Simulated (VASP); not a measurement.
Input of a VASP 6.6.1 run:

Contents of INCAR:

```
SYSTEM = Be
  ALGO = Normal
  EDIFF = 1E-6
  ENCUT = 520
  GGA = PE
  ISIF = 2
  ISMEAR = -1
  LASPH = .TRUE.
  LCHARG = .TRUE.
  LELF = .TRUE.
  LREAL = .FALSE.
  LVHAR = .TRUE.
  LWAVE = .FALSE.
  NBANDS = 9
  NELM = 100
  PREC = Accurate
  SIGMA = 0.08
```

The input KPOINTS:

```
k-points
0
G
  13 13 13
  0 0 0
```

Contents of POSCAR:

```
Be
1.0
    0.0000000000      2.4806809303      2.4806809303
    2.4806809303      0.0000000000      2.4806809303
    2.4806809303      2.4806809303      0.0000000000
Be
2
Direct
    0.0000000000      0.0000000000      0.0000000000
    0.2500000000      0.2500000000      0.2500000000
```

Potentials or basis: VASP PAW PBE potentials, release 64 (Be).

The run is started by

```sh
$ cat potpaw_PBE.64/Be/POTCAR > POTCAR
$ mpirun -np 1 vasp_std > vasp.out
```

Predict the band gap on the k mesh.

zero (band 2 reaches 6.22 eV, above the bottom of band 3 at 0.32 eV).

Predict the pressure.

-1.6 GPa.

Time and hardware: the PBE single point behind this (2 atoms in its input) took 44 s (wall time) on one MPI rank of AMD EPYC 7R13. The host was shared with other jobs, which can slow a run.
